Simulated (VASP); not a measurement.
# Cu2O5 (cubic X2O5 type) (Pn-3m) in VASP: single point with PBE

Aim: the single point of Cu2O5 (cubic X2O5 type) with PBE.

All numbers are computed with VASP 6.6.1; they aren't measurements. Logs are shortened: lines on timing, memory, paths and dates and some standing lists are left out, and cuts for length are marked.

## (1) The cell of the first run

Symmetry: Pn-3m, No. 224, cubic system. Conventional cell: a = 4.943 Å, b = 4.943 Å, c = 4.943 Å, α = 90.00°, β = 90.00°, γ = 90.00°. Cu (site symmetry -3m) has 12 O at 2.14 to 2.47 Å within 2.8 Å. Within 2.8 Å of O (site symmetry -3m) lie 6 O at 2.14 Å and 6 Cu at 2.47 Å. O (site symmetry -42m) has 4 Cu at 2.14 Å and 8 O at 2.14 to 2.47 Å within 2.8 Å.

## (2) Single point, PBE

The input, INCAR:

```
SYSTEM = Cu2O5
PREC = Accurate
ENCUT = 520
EDIFF = 1E-7
ISMEAR = -1
SIGMA = 0.06122561905347299
LREAL = .FALSE.
LASPH = .TRUE.
NELM = 80
ALGO = Normal
ISIF = 2
LWAVE = .FALSE.
LCHARG = .FALSE.
GGA = PE
NBANDS = 65
```

The input, KPOINTS:

```
Automatic mesh
0
G
  11 11 11
  0 0 0
```

The input, POSCAR:

```
Cu2O5
1.0
    4.9430085245      0.0000000000      0.0000000000
    0.0000000000      4.9430085245      0.0000000000
    0.0000000000      0.0000000000      4.9430085245
Cu O
4 10
Direct
    0.0000000000      0.0000000000      0.0000000000
    0.5000000000      0.5000000000      0.0000000000
    0.5000000000      0.0000000000      0.5000000000
    0.0000000000      0.5000000000      0.5000000000
    0.5000000000      0.0000000000      0.0000000000
    0.0000000000      0.5000000000      0.0000000000
    0.0000000000      0.0000000000      0.5000000000
    0.5000000000      0.5000000000      0.5000000000
    0.7500000000      0.7500000000      0.2500000000
    0.7500000000      0.2500000000      0.7500000000
    0.2500000000      0.7500000000      0.7500000000
    0.7500000000      0.2500000000      0.2500000000
    0.2500000000      0.7500000000      0.2500000000
    0.2500000000      0.2500000000      0.7500000000
```

Potentials or basis: VASP PAW PBE potentials, release 64 (Cu, O).

The run is started by

```sh
cat potpaw_PBE.64/Cu/POTCAR potpaw_PBE.64/O/POTCAR > POTCAR
mpirun -np 1 vasp_std > vasp.out
```

OUTCAR:

```text
SYSTEM = Cu2O5
   PREC = Accurate
   ENCUT = 520
   EDIFF = 1E-7
   ISMEAR = -1
   LREAL = .FALSE.
   LASPH = .TRUE.
   NELM = 80
   ISIF = 2
   GGA = PE

 ion  position               nearest neighbor table
   1  0.000  0.000  0.000-   9 2.14  10 2.14  11 2.14  12 2.14  13 2.14  14 2.14
   2  0.500  0.500  0.000-   9 2.14  10 2.14  11 2.14  12 2.14  13 2.14  14 2.14
   3  0.500  0.000  0.500-   9 2.14  10 2.14  11 2.14  12 2.14  13 2.14  14 2.14
   4  0.000  0.500  0.500-   9 2.14  10 2.14  11 2.14  12 2.14  13 2.14  14 2.14
   5  0.500  0.000  0.000-
   6  0.000  0.500  0.000-
   7  0.000  0.000  0.500-
   8  0.500  0.500  0.500-
   9  0.750  0.750  0.250-   1 2.14   2 2.14   3 2.14   4 2.14
  10  0.750  0.250  0.750-   1 2.14   2 2.14   3 2.14   4 2.14
  11  0.250  0.750  0.750-   1 2.14   2 2.14   3 2.14   4 2.14
  12  0.750  0.250  0.250-   1 2.14   2 2.14   3 2.14   4 2.14
  13  0.250  0.750  0.250-   1 2.14   2 2.14   3 2.14   4 2.14
  14  0.250  0.250  0.750-   1 2.14   2 2.14   3 2.14   4 2.14

  LATTYP: Found a simple cubic cell.
 ALAT       =     4.9430085245

  Lattice vectors:

 A1 = (   4.9430085245,   0.0000000000,   0.0000000000)
 A2 = (   0.0000000000,   4.9430085245,   0.0000000000)
 A3 = (   0.0000000000,   0.0000000000,   4.9430085245)

Analysis of symmetry for initial positions (statically):
=====================================================================
 Subroutine PRICEL returns:
 Original cell was already a primitive cell.

 Routine SETGRP: Setting up the symmetry group for a
 simple cubic supercell.

 Subroutine GETGRP returns: Found 48 space group operations
 (whereof 12 operations were pure point group operations)
 out of a pool of 48 trial point group operations.

The static configuration has the point symmetry D_3d.
 The point group associated with its full space group is O_h .

Analysis of symmetry for dynamics (positions and initial velocities):
=====================================================================
 Subroutine PRICEL returns:
 Original cell was already a primitive cell.

 Routine SETGRP: Setting up the symmetry group for a
 simple cubic supercell.

 Subroutine GETGRP returns: Found 48 space group operations
 (whereof 12 operations were pure point group operations)
 out of a pool of 48 trial point group operations.

The dynamic configuration has the point symmetry D_3d.
 The point group associated with its full space group is O_h .

 Subroutine INISYM returns: Found 48 space group operations
 (whereof 12 operations are pure point group operations),
 and found     1 'primitive' translations

----------------------------------------------------------------------------------------

                                     Primitive cell

  volume of cell :     120.7742

  direct lattice vectors                    reciprocal lattice vectors
     4.943008524  0.000000000  0.000000000     0.202305943  0.000000000  0.000000000
     0.000000000  4.943008524  0.000000000     0.000000000  0.202305943  0.000000000
     0.000000000  0.000000000  4.943008524     0.000000000  0.000000000  0.202305943

  length of vectors
     4.943008524  4.943008524  4.943008524     0.202305943  0.202305943  0.202305943

  position of ions in fractional coordinates (direct lattice)
     0.000000000  0.000000000  0.000000000
     0.500000000  0.500000000  0.000000000
     0.500000000  0.000000000  0.500000000
     0.000000000  0.500000000  0.500000000
     0.500000000  0.000000000  0.000000000
     0.000000000  0.500000000  0.000000000
     0.000000000  0.000000000  0.500000000
     0.500000000  0.500000000  0.500000000
     0.750000000  0.750000000  0.250000000
     0.750000000  0.250000000  0.750000000
     0.250000000  0.750000000  0.750000000
     0.750000000  0.250000000  0.250000000
     0.250000000  0.750000000  0.250000000
     0.250000000  0.250000000  0.750000000

  ion indices of the primitive-cell ions
   primitive index   ion index
                 1           1
                 2           2
                 3           3
                 4           4
                 5           5
                 6           6
                 7           7
                 8           8
                 9           9
                10          10
                11          11
                12          12
                13          13
                14          14

----------------------------------------------------------------------------------------

 KPOINTS: Automatic mesh

Automatic generation of k-mesh.
 Grid dimensions read from file:
 generate k-points for:   11   11   11

 Generating k-lattice:

  Cartesian coordinates                     Fractional coordinates (reciprocal lattice)
     0.018391449  0.000000000  0.000000000     0.090909091  0.000000000  0.000000000
     0.000000000  0.018391449  0.000000000     0.000000000  0.090909091  0.000000000
     0.000000000  0.000000000  0.018391449     0.000000000  0.000000000  0.090909091

  Length of vectors
     0.018391449  0.018391449  0.018391449

  Shift w.r.t. Gamma in fractional coordinates (k-lattice)
     0.000000000  0.000000000  0.000000000

 Subroutine IBZKPT returns following result:
 ===========================================

 Found     56 irreducible k-points:

 Following reciprocal coordinates:
            Coordinates               Weight
  0.000000  0.000000  0.000000      1.000000
  0.090909  0.000000  0.000000      6.000000
  0.181818  0.000000  0.000000      6.000000
  0.272727  0.000000  0.000000      6.000000
  0.363636  0.000000  0.000000      6.000000
  0.454545  0.000000  0.000000      6.000000
[... 16 lines left out ...]
  0.181818  0.090909  0.090909     24.000000
  0.272727  0.090909  0.090909     24.000000
 [... further k-points ...]
   k-points           NKPTS =     56   k-points in BZ     NKDIM =     56   number of bands    NBANDS=     65
   number of dos      NEDOS =    301   number of ions     NIONS =     14
   total plane-waves  NPLWV =  64000
   dimension x,y,z NGX =    40 NGY =   40 NGZ =   40
   dimension x,y,z NGXF=    80 NGYF=   80 NGZF=   80
   ions per type =               4  10
   NGX,Y,Z   is equivalent  to a cutoff of  13.45, 13.45, 13.45 a.u.
   NGXF,Y,Z  is equivalent  to a cutoff of  26.91, 26.91, 26.91 a.u.
 SYSTEM =  Cu2O5
   PREC   = accura    normal or accurate (medium, high low for compatibility)
   ISTART =      0    job   : 0-new  1-cont  2-samecut
   ICHARG =      2    charge: 1-file 2-atom 10-const
   ISPIN  =      1    spin polarized calculation?
   LNONCOLLINEAR =      F non collinear calculations
   LSORBIT =      F    spin-orbit coupling
   LASPH  =      T    aspherical Exc in radial PAW
   ENCUT  =  520.0 eV  38.22 Ry    6.18 a.u.   9.19  9.19  9.19*2*pi/ulx,y,z
   NELM   =     80;   NELMIN=  2; NELMDL= -5     # of ELM steps
   EDIFF  = 0.1E-06   stopping-criterion for ELM
   LREAL  =      F    real-space projection
   EDIFFG = 0.1E-05   stopping-criterion for IOM
   NSW    =      0    number of steps for IOM
   IBRION =     -1    ionic relax: 0-MD 1-quasi-New 2-CG
   NFREE  =      0    steps in history (QN), initial steepest desc. (CG)
   ISIF   =      2    stress and relaxation
   ISYM   =      2    0-nonsym 1-usesym 2-fastsym
   POTIM  = 0.5000    time-step for ionic-motion
   TEBEG  =    0.0;   TEEND  =   0.0 temperature during run
   PSTRESS=    0.0 pullay stress
   NELECT =     104.0000    total number of electrons
   NUPDOWN=      -1.0000    fix difference up-down
   EMIN   =  10.00;   EMAX   =-10.00  energy-range for DOS
   EFERMI =   0.00;   METHOD = LEGACY
   ISMEAR =    -1;   SIGMA  =   0.06  broadening in eV -4-tet -1-fermi 0-gaus
   EFERMI_NEDOS =   21; number of points for ismear=-14 and -15
   IALGO  =     38    algorithm
   IMIX   =      4    mixing-type and parameters
     AMIX     =   0.40;   BMIX     =  1.00
     AMIX_MAG =   1.60;   BMIX_MAG =  1.00
  volume/ion in A,a.u.               =       8.63        58.22
  Fermi-wavevector in a.u.,A,eV,Ry     =   1.557500  2.943247 33.005077  2.425805
  Thomas-Fermi vector in A             =   2.661141
   LORBIT       =      0    0 simple, 1 ext, 2 COOP (PROOUT), +10 PAW based schemes
   GGA     = PE    functional components
   LHFCALC =     F    Hartree Fock is set to
   AEXX    =    0.0000 exact exchange contribution
   IVDW    =     0    specifies the selected vdW correction
   LEPSILON=     F    determine dielectric tensor
   LRPA    =     F    only Hartree local field effects (RPA)
 non-spin polarized calculation
  energy-cutoff  :      520.00
  volume of cell :      120.77
 maximum number of plane-waves:      3273
 NGX is ok and might be reduce to    40

 number of electron     104.0000038 magnetization

 Free energy of the ion-electron system (eV)
  ---------------------------------------------------
  ext. energy  EPLUGINS =         0.00000000
  ---------------------------------------------------
  free energy    TOTEN  =       -51.39457712 eV

  energy without entropy =      -51.20441032  energy(sigma->0) =      -51.29949372

 E-fermi :   5.0340     XC(G=0): -12.3549

 val. band max:        5.0333985517   @ k =   0.1818   0.1818   0.0909
 cond. band min:       5.0363313148   @ k =   0.2727   0.0909   0.0909
 fundamental gap:      0.0029327631
 Fermi energy:         5.0340240166

 k-point     1 :       0.0000    0.0000    0.0000
  band No.  band energies     occupation
      1     -16.0515      2.00000
      2     -13.6728      2.00000
      3     -13.6728      2.00000
      4     -12.8770      2.00000
      5     -12.8770      2.00000
      6     -12.8770      2.00000
[... 56 lines left out ...]
     63      12.3762      0.00000
     64      12.3762      0.00000

 k-point     2 :       0.0909    0.0000    0.0000
  band No.  band energies     occupation
      1     -16.0234      2.00000
      2     -13.8234      2.00000
      3     -13.6530      2.00000
      4     -12.8749      2.00000
      5     -12.8749      2.00000
      6     -12.7532      2.00000
[... 56 lines left out ...]
     63      12.3983      0.00000
     64      12.3983      0.00000

 k-point     3 :       0.1818    0.0000    0.0000
  band No.  band energies     occupation
      1     -15.9397      2.00000
      2     -14.1278      2.00000
      3     -13.5945      2.00000
      4     -12.8694      2.00000
      5     -12.8694      2.00000
      6     -12.6168      2.00000
[... 1396 lines left out ...]
     63      12.4701      0.00000
     64      12.4796      0.00000

 k-point    24 :       0.2727    0.0909    0.0909
  band No.  band energies     occupation
      1     -15.7491      2.00000
      2     -14.4407      2.00000
      3     -13.7037      2.00000
      4     -12.9958      2.00000
      5     -12.8831      2.00000
      6     -12.5258      2.00000
[... 56 lines left out ...]
     63      12.5433      0.00000
     64      12.5529      0.00000

 [... further k-points ...]

 [bands above 64 left out]

------------------------ aborting loop because EDIFF is reached ----------------------------------------

  FORCE on cell =-STRESS in cart. coord.  units (eV):
  Direction    XX          YY          ZZ          XY          YZ          ZX
  --------------------------------------------------------------------------------------
  -------------------------------------------------------------------------------------
  Total        8.2667015      8.2667015      8.2667015     -0.0000000      0.0000000      0.0000000
  in kB      109.6651812    109.6651812    109.6651812     -0.0000000      0.0000000      0.0000000
  external PRESSURE =     109.6651812 kB  Pullay stress =       0.0000000 kB

 VOLUME and BASIS-vectors are now :
 -----------------------------------------------------------------------------
  energy-cutoff  :      520.00
  volume of cell :      120.77
      direct lattice vectors                 reciprocal lattice vectors
     4.943008524  0.000000000  0.000000000     0.202305943  0.000000000  0.000000000
     0.000000000  4.943008524  0.000000000     0.000000000  0.202305943  0.000000000
     0.000000000  0.000000000  4.943008524     0.000000000  0.000000000  0.202305943

 POSITION                                       TOTAL-FORCE (eV/Angst)
 -----------------------------------------------------------------------------------
      0.00000      0.00000      0.00000        -0.000000      0.000000     -0.000000
      2.47150      2.47150      0.00000        -0.000000      0.000000     -0.000000
      2.47150      0.00000      2.47150        -0.000000      0.000000     -0.000000
      0.00000      2.47150      2.47150        -0.000000      0.000000     -0.000000
      2.47150      0.00000      0.00000        -0.000000      0.000000     -0.000000
      0.00000      2.47150      0.00000        -0.000000      0.000000     -0.000000
      0.00000      0.00000      2.47150        -0.000000      0.000000     -0.000000
      2.47150      2.47150      2.47150        -0.000000      0.000000     -0.000000
      3.70726      3.70726      1.23575         0.000000     -0.000000      0.000000
      3.70726      1.23575      3.70726        -0.000000      0.000000     -0.000000
      1.23575      3.70726      3.70726        -0.000000      0.000000      0.000000
      3.70726      1.23575      1.23575         0.000000     -0.000000      0.000000
      1.23575      3.70726      1.23575         0.000000     -0.000000      0.000000
      1.23575      1.23575      3.70726        -0.000000      0.000000     -0.000000
 -----------------------------------------------------------------------------------
    total drift:                               -0.000000      0.000000     -0.000000

  FREE ENERGIE OF THE ION-ELECTRON SYSTEM (eV)
  ---------------------------------------------------
  free  energy   TOTEN  =       -51.3945771223 eV

  energy  without entropy=      -51.2044103217  energy(sigma->0) =      -51.29949372
```

Wall time 18 min (1 thread of Intel Xeon 8481C, shared host); peak memory 0.44 GiB.

What came out:

* Free energy: -51.3946 eV
* Pressure: 11.0 GPa
* Band gap on the k mesh: zero (bands 52 and 53 overlap by 0.50 eV)

Caveat: the cell stands under pressure; semilocal functionals often make such compounds metallic where correlation or magnetic order opens a gap, which also shifts bond lengths. With open d or f shells a metallic result of PBE can be an artefact of self-interaction; +U or a hybrid may open a gap.
